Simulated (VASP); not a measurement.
# B (P6/mmm) in VASP: further runs, part 3 of 3

VASP 6.6.1. The steps go on from the part before.

### Step 5. Single point, PBEsol (volume scaled by 1.08)

INCAR reads:

```
SYSTEM = B
  PREC = Accurate
  ENCUT = 520
  EDIFF = 1E-6
  ISMEAR = -1
  SIGMA = 0.1
  LREAL = .FALSE.
  LASPH = .TRUE.
  NELM = 80
  ALGO = Normal
  ISIF = 2
  LWAVE = .FALSE.
  LCHARG = .TRUE.
  GGA = PS
  LELF = .TRUE.
  LVHAR = .TRUE.
  NBANDS = 12
```

KPOINTS reads:

```
Automatic mesh
0
G
  14 14 13
  0 0 0
```

POSCAR reads:

```
B
1.0
    2.9264058126      0.0000000000      0.0000000000
   -1.4632029063      2.5343417755      0.0000000000
    0.0000000000      0.0000000000      2.8790387235
B
3
Direct
    0.0000000000      0.0000000000      0.0000000000
    0.3333333333      0.6666666667      0.5000000000
    0.6666666667      0.3333333333      0.5000000000
```

Potentials or basis: VASP PAW PBE potentials, release 64 (B).

The run is started by

```bash
$ cat potpaw_PBE.64/B/POTCAR > POTCAR
$ mpirun -np 1 vasp_std > vasp.out
```

OUTCAR:

```text
SYSTEM = B
   PREC = Accurate
   ENCUT = 520
   EDIFF = 1E-6
   ISMEAR = -1
   LREAL = .FALSE.
   LASPH = .TRUE.
   NELM = 80
   ISIF = 2
   GGA = PS

 ion  position               nearest neighbor table
   1  0.000  0.000  0.000-
   2  0.333  0.667  0.500-   3 1.69   3 1.69   3 1.69
   3  0.667  0.333  0.500-   2 1.69   2 1.69   2 1.69

  LATTYP: Found a hexagonal cell.
 ALAT       =     2.9264058126
 C/A-ratio  =     0.9838139027

  Lattice vectors:

 A1 = (   2.9264058126,   0.0000000000,   0.0000000000)
 A2 = (  -1.4632029063,   2.5343417755,   0.0000000000)
 A3 = (   0.0000000000,   0.0000000000,   2.8790387235)

Analysis of symmetry for initial positions (statically):
=====================================================================
 Subroutine PRICEL returns:
 Original cell was already a primitive cell.

 Routine SETGRP: Setting up the symmetry group for a
 hexagonal supercell.

 Subroutine GETGRP returns: Found 24 space group operations
 (whereof 24 operations were pure point group operations)
 out of a pool of 24 trial point group operations.

The static configuration has the point symmetry D_6h.

Analysis of symmetry for dynamics (positions and initial velocities):
=====================================================================
 Subroutine PRICEL returns:
 Original cell was already a primitive cell.

 Routine SETGRP: Setting up the symmetry group for a
 hexagonal supercell.

 Subroutine GETGRP returns: Found 24 space group operations
 (whereof 24 operations were pure point group operations)
 out of a pool of 24 trial point group operations.

The dynamic configuration has the point symmetry D_6h.

 Subroutine INISYM returns: Found 24 space group operations
 (whereof 24 operations are pure point group operations),
 and found     1 'primitive' translations

----------------------------------------------------------------------------------------

                                     Primitive cell

  volume of cell :      21.3524

  direct lattice vectors                    reciprocal lattice vectors
     2.926405813  0.000000000  0.000000000     0.341716106  0.197289886  0.000000000
    -1.463202906  2.534341776  0.000000000     0.000000000  0.394579772  0.000000000
     0.000000000  0.000000000  2.879038723     0.000000000  0.000000000  0.347338156

  length of vectors
     2.926405813  2.926405813  2.879038723     0.394579772  0.394579772  0.347338156

  position of ions in fractional coordinates (direct lattice)
     0.000000000  0.000000000  0.000000000
     0.333333333  0.666666667  0.500000000
     0.666666667  0.333333333  0.500000000

  ion indices of the primitive-cell ions
   primitive index   ion index
                 1           1
                 2           2
                 3           3

----------------------------------------------------------------------------------------

 KPOINTS: Automatic mesh

Automatic generation of k-mesh.
 Grid dimensions read from file:
 generate k-points for:   14   14   13

 Generating k-lattice:

  Cartesian coordinates                     Fractional coordinates (reciprocal lattice)
     0.024408293  0.014092135  0.000000000     0.071428571  0.000000000  0.000000000
     0.000000000  0.028184269  0.000000000     0.000000000  0.071428571  0.000000000
     0.000000000  0.000000000  0.026718320     0.000000000  0.000000000  0.076923077

  Length of vectors
     0.028184269  0.028184269  0.026718320

  Shift w.r.t. Gamma in fractional coordinates (k-lattice)
     0.000000000  0.000000000  0.000000000

 Subroutine IBZKPT returns following result:
 ===========================================

 Found    168 irreducible k-points:

 Following reciprocal coordinates:
            Coordinates               Weight
  0.000000  0.000000  0.000000      1.000000
  0.071429  0.000000  0.000000      6.000000
  0.142857  0.000000  0.000000      6.000000
  0.214286  0.000000  0.000000      6.000000
  0.285714  0.000000  0.000000      6.000000
  0.357143  0.000000  0.000000      6.000000
[... 16 lines left out ...]
  0.285714  0.285714  0.000000      6.000000
  0.357143  0.285714  0.000000      6.000000
 [... further k-points ...]
   k-points           NKPTS =    168   k-points in BZ     NKDIM =    168   number of bands    NBANDS=     12
   number of dos      NEDOS =    301   number of ions     NIONS =      3
   total plane-waves  NPLWV =  13824
   dimension x,y,z NGX =    24 NGY =   24 NGZ =   24
   dimension x,y,z NGXF=    48 NGYF=   48 NGZF=   48
   ions per type =               3
   NGX,Y,Z   is equivalent  to a cutoff of  13.63, 13.63, 13.86 a.u.
   NGXF,Y,Z  is equivalent  to a cutoff of  27.27, 27.27, 27.72 a.u.
 SYSTEM =  B
   PREC   = accura    normal or accurate (medium, high low for compatibility)
   ISTART =      0    job   : 0-new  1-cont  2-samecut
   ICHARG =      2    charge: 1-file 2-atom 10-const
   ISPIN  =      1    spin polarized calculation?
   LNONCOLLINEAR =      F non collinear calculations
   LSORBIT =      F    spin-orbit coupling
   LASPH  =      T    aspherical Exc in radial PAW
   ENCUT  =  520.0 eV  38.22 Ry    6.18 a.u.   5.44  5.44  5.35*2*pi/ulx,y,z
   NELM   =     80;   NELMIN=  2; NELMDL= -5     # of ELM steps
   EDIFF  = 0.1E-05   stopping-criterion for ELM
   LREAL  =      F    real-space projection
   EDIFFG = 0.1E-04   stopping-criterion for IOM
   NSW    =      0    number of steps for IOM
   IBRION =     -1    ionic relax: 0-MD 1-quasi-New 2-CG
   NFREE  =      0    steps in history (QN), initial steepest desc. (CG)
   ISIF   =      2    stress and relaxation
   ISYM   =      2    0-nonsym 1-usesym 2-fastsym
   POTIM  = 0.5000    time-step for ionic-motion
   TEBEG  =    0.0;   TEEND  =   0.0 temperature during run
   PSTRESS=    0.0 pullay stress
   NELECT =       9.0000    total number of electrons
   NUPDOWN=      -1.0000    fix difference up-down
   EMIN   =  10.00;   EMAX   =-10.00  energy-range for DOS
   EFERMI =   0.00;   METHOD = LEGACY
   ISMEAR =    -1;   SIGMA  =   0.10  broadening in eV -4-tet -1-fermi 0-gaus
   EFERMI_NEDOS =   21; number of points for ismear=-14 and -15
   IALGO  =     38    algorithm
   IMIX   =      4    mixing-type and parameters
     AMIX     =   0.40;   BMIX     =  1.00
     AMIX_MAG =   1.60;   BMIX_MAG =  1.00
  volume/ion in A,a.u.               =       7.12        48.03
  Fermi-wavevector in a.u.,A,eV,Ry     =   1.227458  2.319559 20.499255  1.506653
  Thomas-Fermi vector in A             =   2.362420
   LORBIT       =      0    0 simple, 1 ext, 2 COOP (PROOUT), +10 PAW based schemes
   GGA     = PS    functional components
   LHFCALC =     F    Hartree Fock is set to
   AEXX    =    0.0000 exact exchange contribution
   IVDW    =     0    specifies the selected vdW correction
   LEPSILON=     F    determine dielectric tensor
   LRPA    =     F    only Hartree local field effects (RPA)
 non-spin polarized calculation
  energy-cutoff  :      520.00
  volume of cell :       21.35
 maximum number of plane-waves:       599
 NGX is ok and might be reduce to    24
   NGX = 11   NGY = 11   NGZ = 11

 number of electron       9.0000000 magnetization

 Free energy of the ion-electron system (eV)
  ---------------------------------------------------
  ext. energy  EPLUGINS =         0.00000000
  ---------------------------------------------------
  free energy    TOTEN  =       -18.09773775 eV

  energy without entropy =      -18.08211779  energy(sigma->0) =      -18.08992777

 E-fermi :   7.4630     XC(G=0): -12.1238

 val. band max:        7.4595082785   @ k =   0.2143   0.2143   0.3077
 cond. band min:       7.5273712270   @ k =   0.2857   0.2143   0.0000
 fundamental gap:      0.0678629485
 Fermi energy:         7.4630393750

 k-point     1 :       0.0000    0.0000    0.0000
  band No.  band energies     occupation
      1      -8.8418      2.00000
      2       3.5081      2.00000
      3       6.4589      1.99991
      4       6.4589      1.99991
      5       8.3333      0.00033
      6       8.3333      0.00033
      7       9.3496      0.00000
      8      16.2806      0.00000
      9      16.5617      0.00000
     10      17.8047      0.00000
     11      19.0994      0.00000
     12      20.6057      0.00000
[... 331 lines left out ...]
 k-point    24 :       0.3571    0.2857    0.0000
  band No.  band energies     occupation
      1      -3.2890      2.00000
      2      -3.0416      2.00000
      3      -1.9080      2.00000
      4       9.7512      0.00000
      5      10.2886      0.00000
      6      11.1003      0.00000
      7      11.5201      0.00000
      8      12.7495      0.00000
      9      13.1457      0.00000
     10      16.7781      0.00000
     11      18.4699      0.00000
     12      21.9969      0.00000

 [... further k-points ...]
[... 5 lines left out ...]
  --------------------------------------------------------------------------------------
  -------------------------------------------------------------------------------------
  Total       -2.4306515     -2.4306515     -1.3579767      0.0000000     -0.0000000     -0.0000000
  in kB     -182.3837061   -182.3837061   -101.8956524      0.0000000     -0.0000000     -0.0000000
  external PRESSURE =    -155.5543549 kB  Pullay stress =       0.0000000 kB

 VOLUME and BASIS-vectors are now :
 -----------------------------------------------------------------------------
  energy-cutoff  :      520.00
  volume of cell :       21.35
      direct lattice vectors                 reciprocal lattice vectors
     2.926405813  0.000000000  0.000000000     0.341716106  0.197289886  0.000000000
    -1.463202906  2.534341776  0.000000000     0.000000000  0.394579772  0.000000000
     0.000000000  0.000000000  2.879038723     0.000000000  0.000000000  0.347338156

 POSITION                                       TOTAL-FORCE (eV/Angst)
 -----------------------------------------------------------------------------------
      0.00000      0.00000      0.00000         0.000000      0.000000      0.000000
     -0.00000      1.68956      1.43952         0.000000      0.000000      0.000000
      1.46320      0.84478      1.43952        -0.000000      0.000000     -0.000000
 -----------------------------------------------------------------------------------
    total drift:                                0.000000     -0.000000      0.000000

  FREE ENERGIE OF THE ION-ELECTRON SYSTEM (eV)
  ---------------------------------------------------
  free  energy   TOTEN  =       -18.0977377524 eV

  energy  without entropy=      -18.0821177889  energy(sigma->0) =      -18.08992777
```

stdout:

```text
POSCAR found type information on POSCAR B
 POSCAR found :  1 types and       3 ions
 scaLAPACK will be used
 -----------------------------------------------------------------------------
|                                                                             |
|                                                                             |
|     You enforced a specific xc type in the INCAR file but a different       |
|     I HOPE YOU KNOW WHAT YOU ARE DOING!                                     |
|                                                                             |
 -----------------------------------------------------------------------------

 LDA part: xc-table for (Slater+PW92), standard interpolation
 POSCAR, INCAR and KPOINTS ok, starting setup
 FFT: planning ... GRIDC
 FFT: planning ... GRID_SOFT
 FFT: planning ... GRID
 WAVECAR not read
 entering main loop
```

It took 17 s on 1 thread of AMD EPYC 9R45 (Zen 5), shared host; peak memory 0.12 GiB.

Results:

* Free energy: -18.0977 eV
* Pressure: -15.6 GPa

Stress tensor (GPa, compression positive):
```
-18.24   0.00   0.00
  0.00 -18.24   0.00
  0.00   0.00 -10.19
```

Caveat: the PAW data sets were made with another functional, which shifts forces and pressure a little.

### Step 6. The runs side by side

```csv
cell,k mesh,gap on the mesh (eV),pressure (GPa)
"a = 2.852, b = 2.852, c = 2.806 Å, angles 90.0, 90.0, 120.0°, 3 atoms",11 × 11 × 15,none,0.3
"a = 2.774, b = 2.774, c = 2.729 Å, angles 90.0, 90.0, 120.0°, 3 atoms",14 × 14 × 13,none,23.4
"a = 2.852, b = 2.852, c = 2.806 Å, angles 90.0, 90.0, 120.0°, 3 atoms",14 × 14 × 13,none,0.3
"a = 2.926, b = 2.926, c = 2.879 Å, angles 90.0, 90.0, 120.0°, 3 atoms",14 × 14 × 13,none,-15.6
```

Alike in all rows: task single point; level PBEsol; potentials or basis VASP PAW PBE potentials, release 64 (B); no spin polarisation; cutoff (eV) 520; smearing fermi-dirac 0.1 eV.

Caveats: the PAW data sets were made with another functional, which shifts forces and pressure a little.

Total energies depend on the potentials used, so only differences within one code and one set of settings carry meaning.
